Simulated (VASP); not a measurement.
Input of a VASP 6.6.1 run:

Contents of INCAR:

```
SYSTEM = SnGeP6
PREC     = Accurate       ! precision mode
ENCUT    = 500            ! plane-wave cutoff, eV
EDIFF    = 1E-6           ! SCF threshold, eV
ISMEAR   = 0              ! smearing method
SIGMA    = 0.2            ! smearing width, eV
LREAL    = .False.        ! projectors in reciprocal space
LASPH    = .True.         ! aspherical terms in the spheres
NELM     = 120            ! most SCF steps
ALGO     = Normal         ! electronic algorithm
ISIF     = 2              ! what is computed and relaxed
LWAVE    = .False.        ! write WAVECAR
LCHARG   = .False.        ! write CHGCAR
GGA      = PE             ! functional
NBANDS   = 39             ! bands
GGA_COMPAT= .False.
```

File KPOINTS:

```
regular mesh
0
Gamma
  3 3 3
  0 0 0
```

The input POSCAR:

```
SnGeP6
1.0
    5.2375499691      0.0000000000      0.0000000000
    0.0000000000      5.2375499691      0.0000000000
    0.0000000000      0.0000000000      5.2375499691
Sn Ge P
1 1 6
Direct
    0.0000000000      0.0000000000      0.0000000000
    0.5000000000      0.5000000000      0.5000000000
    0.0000000000      0.5000000000      0.5000000000
    0.5000000000      0.0000000000      0.5000000000
    0.5000000000      0.5000000000      0.0000000000
    0.5000000000      0.0000000000      0.0000000000
    0.0000000000      0.5000000000      0.0000000000
    0.0000000000      0.0000000000      0.5000000000
```

Potentials or basis: VASP PAW PBE potentials, release 64 (Sn_d, Ge_d, P).

Command:

```console
$ cat potpaw_PBE.64/Sn_d/POTCAR potpaw_PBE.64/Ge_d/POTCAR potpaw_PBE.64/P/POTCAR > POTCAR
$ mpirun -np 1 vasp_std > vasp.out
```

Question: Predict the pressure.

Answer: -0.8 GPa.

Question: Predict the band gap on the k mesh.

Answer: Zero (bands 29 and 30 overlap by 1.48 eV).

Caveat: the k points lie up to 0.40 Å⁻¹ apart, too coarse for converged energies and pressures of a metal; spin-orbit coupling is left out, which moves the levels of the heavy elements.

Cost: the PBE single point behind this (8 atoms in its input) took 23 s on one MPI rank of Intel Xeon 8481C. The host was shared with other jobs, which can slow a run.
